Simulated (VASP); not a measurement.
# C (Im-3m) in VASP: further runs, part 2 of 2

VASP 6.6.1.

### Step 5. Single point, PBEsol

The input, INCAR:

```
PREC = Accurate
ENCUT = 600
EDIFF = 1E-6
ISMEAR = -1
SIGMA = 0.03
LREAL = F
LASPH = T
NELM = 120
ALGO = Normal
ISIF = 2
LWAVE = F
LCHARG = F
GGA = PS
NBANDS = 8
GGA_COMPAT = F
```

The input, KPOINTS:

```
regular mesh
0
Gamma
  16 16 16
```

The input, POSCAR:

```
C
1.0
   -1.1840705558      1.1840705558      1.1840705558
    1.1840705558     -1.1840705558      1.1840705558
    1.1840705558      1.1840705558     -1.1840705558
C
1
Direct
    0.0000000000      0.0000000000      0.0000000000
```

The run is started by

```console
$ cat potpaw_PBE.64/C/POTCAR > POTCAR
$ mpirun -np 1 vasp_std > vasp.out
```

Run time: 7.3 s. Hardware: 1 thread of Intel Xeon 8259CL, shared host; peak memory 0.11 GiB.

It converged, with:

| Quantity | Value |
| --- | --- |
| Free energy | -5.4200 eV |
| Pressure | -7.5 GPa |
| Band gap on the k mesh | zero (band 2 reaches 17.76 eV, above the bottom of band 3 at 3.60 eV) |

Levels at points of the mesh, in eV from the Fermi level:
```
           k point  band 1  band 2  band 3  band 4  band 5  band 6
(0.00, 0.00, 0.00)  -19.73    9.18    9.18    9.18   33.30   33.30
(0.50, 0.00, 0.00)   -8.97   -8.57    4.48    7.74   21.68   22.77
(0.50, 0.50, 0.50)   -1.57   -1.57   -1.57    0.78   11.81   11.81
```

Caveat: the PAW data sets were made with another functional, which shifts forces and pressure a little.

### Step 6. Single point, r2SCAN

POSCAR is that of step 5.

The input, INCAR.step1:

```
PREC = Accurate ; ENCUT = 660
ISMEAR = -1 ; SIGMA = 0.03
LREAL = False ; LASPH = True
NELM = 120 ; NBANDS = 8
GGA = PE ; ALGO = Normal
EDIFF = 1E-5 ; LWAVE = True
LCHARG = False ; GGA_COMPAT = False
```

The input, INCAR.step2:

```
PREC = Accurate ; ENCUT = 660
EDIFF = 1E-6 ; ISMEAR = -1
SIGMA = 0.03 ; LREAL = False
LASPH = True ; NELM = 120
ALGO = Normal ; ISIF = 2
LWAVE = False ; LCHARG = True
METAGGA = R2SCAN ; LMIXTAU = True
LELF = True ; LVHAR = True
NBANDS = 8 ; ISTART = 1
GGA_COMPAT = False
```

The input, KPOINTS:

```
Automatic mesh
0
Gamma
  16 16 16
```

Potentials or basis: VASP PAW PBE potentials, release 64 (C).

The run is started by

```console
$ cat potpaw_PBE.64/C/POTCAR > POTCAR
$ cp INCAR.step1 INCAR
$ mpirun -np 1 vasp_std > vasp.out
$ cp INCAR.step2 INCAR
$ mpirun -np 1 vasp_std > vasp.out
```

OUTCAR:

```text
PREC = Accurate
   ENCUT = 660
   EDIFF = 1E-6
   ISMEAR = -1
   LREAL = False
   LASPH = True
   NELM = 120
   ISIF = 2
   METAGGA = R2SCAN
   ISTART = 1

 ion  position               nearest neighbor table
   1  0.000  0.000  0.000-

  LATTYP: Found a body centered cubic cell.
 ALAT       =     2.3681411116

  Lattice vectors:

 A1 = (  -1.1840705558,   1.1840705558,   1.1840705558)
 A2 = (   1.1840705558,  -1.1840705558,   1.1840705558)
 A3 = (   1.1840705558,   1.1840705558,  -1.1840705558)

Analysis of symmetry for initial positions (statically):
=====================================================================
 Subroutine PRICEL returns:
 Original cell was already a primitive cell.

 Routine SETGRP: Setting up the symmetry group for a
 body centered cubic supercell.

 Subroutine GETGRP returns: Found 48 space group operations
 (whereof 48 operations were pure point group operations)
 out of a pool of 48 trial point group operations.

The static configuration has the point symmetry O_h .

Analysis of symmetry for dynamics (positions and initial velocities):
=====================================================================
 Subroutine PRICEL returns:
 Original cell was already a primitive cell.

 Routine SETGRP: Setting up the symmetry group for a
 body centered cubic supercell.

 Subroutine GETGRP returns: Found 48 space group operations
 (whereof 48 operations were pure point group operations)
 out of a pool of 48 trial point group operations.

The dynamic configuration has the point symmetry O_h .

 Subroutine INISYM returns: Found 48 space group operations
 (whereof 48 operations are pure point group operations),
 and found     1 'primitive' translations

----------------------------------------------------------------------------------------

                                     Primitive cell

  volume of cell :       6.6404

  direct lattice vectors                    reciprocal lattice vectors
    -1.184070556  1.184070556  1.184070556     0.000000000  0.422272134  0.422272134
     1.184070556 -1.184070556  1.184070556     0.422272134  0.000000000  0.422272134
     1.184070556  1.184070556 -1.184070556     0.422272134  0.422272134  0.000000000

  length of vectors
     2.050870362  2.050870362  2.050870362     0.597182978  0.597182978  0.597182978

  position of ions in fractional coordinates (direct lattice)
     0.000000000  0.000000000  0.000000000

  ion indices of the primitive-cell ions
   primitive index   ion index
                 1           1

----------------------------------------------------------------------------------------

 KPOINTS: Automatic mesh

Automatic generation of k-mesh.
 Grid dimensions read from file:
 generate k-points for:   16   16   16

 Generating k-lattice:

  Cartesian coordinates                     Fractional coordinates (reciprocal lattice)
     0.000000000  0.026392008  0.026392008     0.062500000  0.000000000  0.000000000
     0.026392008  0.000000000  0.026392008     0.000000000  0.062500000  0.000000000
     0.026392008  0.026392008  0.000000000     0.000000000  0.000000000  0.062500000

  Length of vectors
     0.037323936  0.037323936  0.037323936

  Shift w.r.t. Gamma in fractional coordinates (k-lattice)
     0.000000000  0.000000000  0.000000000

 Subroutine IBZKPT returns following result:
 ===========================================

 Found    145 irreducible k-points:

 Following reciprocal coordinates:
            Coordinates               Weight
  0.000000  0.000000  0.000000      1.000000
  0.062500  0.000000  0.000000     12.000000
  0.125000  0.000000  0.000000     12.000000
  0.187500  0.000000  0.000000     12.000000
  0.250000  0.000000  0.000000     12.000000
  0.312500  0.000000  0.000000     12.000000
[... 16 lines left out ...]
  0.187500  0.187500  0.000000     24.000000
  0.250000  0.187500  0.000000     48.000000
 [... further k-points ...]
   k-points           NKPTS =    145   k-points in BZ     NKDIM =    145   number of bands    NBANDS=      8
   number of dos      NEDOS =    301   number of ions     NIONS =      1
   total plane-waves  NPLWV =   5832
   dimension x,y,z NGX =    18 NGY =   18 NGZ =   18
   dimension x,y,z NGXF=    36 NGYF=   36 NGZF=   36
   ions per type =               1
   NGX,Y,Z   is equivalent  to a cutoff of  14.59, 14.59, 14.59 a.u.
   NGXF,Y,Z  is equivalent  to a cutoff of  29.18, 29.18, 29.18 a.u.
 SYSTEM =  unknown system
   PREC   = accura    normal or accurate (medium, high low for compatibility)
   ISTART =      1    job   : 0-new  1-cont  2-samecut
   ICHARG =      0    charge: 1-file 2-atom 10-const
   ISPIN  =      1    spin polarized calculation?
   LNONCOLLINEAR =      F non collinear calculations
   LSORBIT =      F    spin-orbit coupling
   LASPH  =      T    aspherical Exc in radial PAW
   ENCUT  =  660.0 eV  48.51 Ry    6.96 a.u.   4.30  4.30  4.30*2*pi/ulx,y,z
   NELM   =    120;   NELMIN=  2; NELMDL=  0     # of ELM steps
   EDIFF  = 0.1E-05   stopping-criterion for ELM
   LREAL  =      F    real-space projection
   EDIFFG = 0.1E-04   stopping-criterion for IOM
   NSW    =      0    number of steps for IOM
   IBRION =     -1    ionic relax: 0-MD 1-quasi-New 2-CG
   NFREE  =      0    steps in history (QN), initial steepest desc. (CG)
   ISIF   =      2    stress and relaxation
   ISYM   =      2    0-nonsym 1-usesym 2-fastsym
   POTIM  = 0.5000    time-step for ionic-motion
   TEBEG  =    0.0;   TEEND  =   0.0 temperature during run
   PSTRESS=    0.0 pullay stress
   NELECT =       4.0000    total number of electrons
   NUPDOWN=      -1.0000    fix difference up-down
   EMIN   =  10.00;   EMAX   =-10.00  energy-range for DOS
   EFERMI =   0.00;   METHOD = LEGACY
   ISMEAR =    -1;   SIGMA  =   0.03  broadening in eV -4-tet -1-fermi 0-gaus
   EFERMI_NEDOS =   21; number of points for ismear=-14 and -15
   IALGO  =     38    algorithm
   IMIX   =      4    mixing-type and parameters
     AMIX     =   0.40;   BMIX     =  1.00
     AMIX_MAG =   1.60;   BMIX_MAG =  1.00
  volume/ion in A,a.u.               =       6.64        44.81
  Fermi-wavevector in a.u.,A,eV,Ry     =   1.382602  2.612739 26.008746  1.911589
  Thomas-Fermi vector in A             =   2.507278
   LORBIT       =      0    0 simple, 1 ext, 2 COOP (PROOUT), +10 PAW based schemes
   METAGGA = R2SCAN    functional components
   LHFCALC =     F    Hartree Fock is set to
   AEXX    =    0.0000 exact exchange contribution
   IVDW    =     0    specifies the selected vdW correction
   LEPSILON=     F    determine dielectric tensor
   LRPA    =     F    only Hartree local field effects (RPA)
 non-spin polarized calculation
  energy-cutoff  :      660.00
  volume of cell :        6.64
 maximum number of plane-waves:       268
 NGX is ok and might be reduce to    18
   NGX =  9   NGY =  9   NGZ =  9

 number of electron       4.0000000 magnetization

 Free energy of the ion-electron system (eV)
  ---------------------------------------------------
  ext. energy  EPLUGINS =         0.00000000
  ---------------------------------------------------
  free energy    TOTEN  =        -5.32971782 eV

  energy without entropy =       -5.32823466  energy(sigma->0) =       -5.32897624

 E-fermi :   8.6149     XC(G=0): -14.2044

 val. band max:        8.6051399009   @ k =  -0.3125   0.3125   0.0625
 cond. band min:       8.6410204407   @ k =   0.3125   0.1875   0.1875
 fundamental gap:      0.0358805398
 Fermi energy:         8.6149431580

 k-point     1 :       0.0000    0.0000    0.0000
  band No.  band energies     occupation
      1     -12.2603      2.00000
      2      18.4674      0.00000
      3      18.4674      0.00000
      4      18.4674      0.00000
      5      43.2686      0.00000
      6      43.2686      0.00000
      7      43.2686      0.00000
      8      46.4428      0.00000

 k-point     2 :       0.0625    0.0000    0.0000
  band No.  band energies     occupation
      1     -12.0747      2.00000
      2      17.9916      0.00000
      3      18.1974      0.00000
      4      18.4156      0.00000
      5      42.0101      0.00000
      6      42.0517      0.00000
      7      43.9338      0.00000
      8      46.3420      0.00000
[... 221 lines left out ...]
 k-point    23 :       0.1875    0.1875    0.0000
  band No.  band energies     occupation
      1      -7.2934      2.00000
      2       9.9942      0.00000
      3      12.0366      0.00000
      4      16.3576      0.00000
      5      34.5954      0.00000
      6      35.0075      0.00000
      7      45.0192      0.00000
      8      45.7918      0.00000

 k-point    24 :       0.2500    0.1875    0.0000
  band No.  band energies     occupation
      1      -5.4820      2.00000
      2       7.6394      2.00000
      3      10.4851      0.00000
      4      15.9040      0.00000
      5      34.2859      0.00000
      6      35.0419      0.00000
      7      44.2075      0.00000
      8      47.0099      0.00000

 [... further k-points ...]
[... 5 lines left out ...]
  --------------------------------------------------------------------------------------
  -------------------------------------------------------------------------------------
  Total        0.1294503      0.1294503      0.1294503     -0.0000000      0.0000000     -0.0000000
  in kB       31.2335102     31.2335102     31.2335102     -0.0000000      0.0000000     -0.0000000
  external PRESSURE =      31.2335102 kB  Pullay stress =       0.0000000 kB

 VOLUME and BASIS-vectors are now :
 -----------------------------------------------------------------------------
  energy-cutoff  :      660.00
  volume of cell :        6.64
      direct lattice vectors                 reciprocal lattice vectors
    -1.184070556  1.184070556  1.184070556     0.000000000  0.422272134  0.422272134
     1.184070556 -1.184070556  1.184070556     0.422272134  0.000000000  0.422272134
     1.184070556  1.184070556 -1.184070556     0.422272134  0.422272134  0.000000000

 POSITION                                       TOTAL-FORCE (eV/Angst)
 -----------------------------------------------------------------------------------
      0.00000      0.00000      0.00000         0.000000      0.000000     -0.000000
 -----------------------------------------------------------------------------------
    total drift:                                0.000000      0.000000      0.000000

  FREE ENERGIE OF THE ION-ELECTRON SYSTEM (eV)
  ---------------------------------------------------
  free  energy   TOTEN  =        -5.3297178160 eV

  energy  without entropy=       -5.3282346605  energy(sigma->0) =       -5.32897624
```

OSZICAR.step1:

```text
N       E                     dE             d eps       ncg     rms          rms(c)
DAV:   1    -0.257973265904E+01   -0.25797E+01   -0.28942E+03  2456   0.595E+02
DAV:   2    -0.485608606750E+01   -0.22764E+01   -0.21868E+01  3064   0.356E+01
DAV:   3    -0.486405460344E+01   -0.79685E-02   -0.79662E-02  2600   0.231E+00
DAV:   4    -0.486405653296E+01   -0.19295E-05   -0.19292E-05  3352   0.345E-02
DAV:   5    -0.486405653315E+01   -0.18952E-09   -0.20214E-09  2624   0.189E-04    0.955E-01
DAV:   6    -0.486637743089E+01   -0.23209E-02   -0.64809E-04  2744   0.176E-01    0.565E-01
DAV:   7    -0.486804075712E+01   -0.16633E-02   -0.14359E-03  2680   0.266E-01    0.346E-02
DAV:   8    -0.486804739081E+01   -0.66337E-05   -0.27928E-05  2832   0.389E-02
   1 F= -.48680474E+01 E0= -.48672689E+01  d E =-.155707E-02
```

Wall time 64 s (1 thread of Intel Xeon 8259CL, shared host); peak memory 0.12 GiB.

Results:

- Free energy: -5.3297 eV
- Pressure: 3.1 GPa
- Band gap on the k mesh: zero (band 2 reaches 18.47 eV, above the bottom of band 3 at 3.49 eV)

Caveat: the PAW data sets were made with another functional, which shifts forces and pressure a little.

### Step 7. Overview

| task | level | potentials or basis | cell | cutoff (eV) | gap on the mesh (eV) | pressure (GPa) |
| --- | --- | --- | --- | --- | --- | --- |
| single point | PBE | VASP PAW PBE potentials, release 64 (C) | a = 2.051 Å, angles 109.5°, 1 atom | 520 | none | 0.1 |
| single point | LDA | VASP PAW LDA potentials, release 64 (C) | a = 2.051 Å, angles 109.5°, 1 atom | 520 | none | -11.0 |
| relaxation of cell and atoms | PBE | VASP PAW PBE potentials, release 64 (C) | relaxed from a = 2.436 Å, angles 109.5°, 1 atom | 600 | none | 0.0 |
| single point | PBEsol | VASP PAW PBE potentials, release 64 (C) | a = 2.051 Å, angles 109.5°, 1 atom | 600 | none | -7.5 |
| single point | r2SCAN | VASP PAW PBE potentials, release 64 (C) | a = 2.051 Å, angles 109.5°, 1 atom | 660 | none | 3.1 |

Alike in all rows: no spin polarisation; k mesh 16 × 16 × 16; smearing fermi-dirac 0.03 eV.

Caveats: the PAW data sets were made with another functional, which shifts forces and pressure a little (some runs).

Total energies depend on the potentials used, so only differences within one code and one set of settings carry meaning.
